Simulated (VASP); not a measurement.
Al2BP3:

```xyz
6
Lattice="3.6010 0.0000 0.0000 -1.8005 3.1186 0.0000 0.0000 0.0000 8.8207" Properties=species:S:1:pos:R:3 pbc="T T T"
Al    0.0000    2.0791    5.8805
Al    1.8005    1.0395    2.9402
B     0.0000    0.0000    0.0000
P     0.0000    2.0791    8.0856
P     1.8005    1.0395    5.1454
P     0.0000    0.0000    2.2052
```

```yaml
Program: VASP 6.6.1
Task: relaxation of cell and atoms
Functional: PBE
Potentials_or_basis: VASP PAW PBE potentials, release 64 (Al, B, P)
Cutoff: 600 eV
k_mesh: 6 × 6 × 2
Occupations: gaussian, width 0.1 eV
Spin: no spin polarisation
```

At the start: pressure 12.0 GPa; volume 16.51 Å³/atom.

Task: How do energy, volume and symmetry change on relaxing?

Result: Over 10 steps the energy falls by 186.3 meV/atom and the volume is 17.82 Å³/atom (+8.0 %); space group P3m1 (No. 156, to 0.1 Å) before and after.

The path:
| step | energy change (eV) | largest force (eV/Å) | pressure (GPa) | volume (Å³) |
| --- | --- | --- | --- | --- |
| 1 | 0.0000 | 3.6030 | 12.00 | 99.06 |
| 2 | -0.6647 | 1.1205 | -7.36 | 117.86 |
| 3 | -0.8118 | 1.4050 | -2.99 | 111.61 |
| 4 | -1.0340 | 0.7445 | -1.35 | 109.03 |
| 5 | -1.0706 | 0.5764 | -0.01 | 107.57 |
| 6 | -1.1128 | 0.2969 | 0.38 | 106.76 |
| 7 | -1.1128 | 0.2967 | 0.37 | 106.77 |
| 8 | -1.1167 | 0.0994 | -0.35 | 107.36 |
| 9 | -1.1169 | 0.0726 | -0.21 | 107.24 |
| 10 | -1.1176 | 0.0204 | 0.02 | 106.94 |

Final structure:
```yaml
crystal:
  lattice:
    - [3.67101, 0.00000, 0.00000]
    - [-1.83550, 3.17918, 0.00000]
    - [0.00000, 0.00000, 9.16299]
  atoms:
    - { symbol: Al, position: [0.33333, 0.66667, 0.67998] }
    - { symbol: Al, position: [0.66667, 0.33333, 0.32228] }
    - { symbol: B, position: [0.00000, 0.00000, 0.00645] }
    - { symbol: P, position: [0.33333, 0.66667, 0.93969] }
    - { symbol: P, position: [0.66667, 0.33333, 0.57978] }
    - { symbol: P, position: [0.00000, 0.00000, 0.22182] }
```

Timing: the PBE cell relaxation behind this (6 atoms in its input) took 2.3 min of wall time on one MPI rank of Intel Xeon 6975P-C (Granite Rapids). Command: `mpirun -np 1 vasp_std > vasp.out`. The host was shared, so the time is rough.
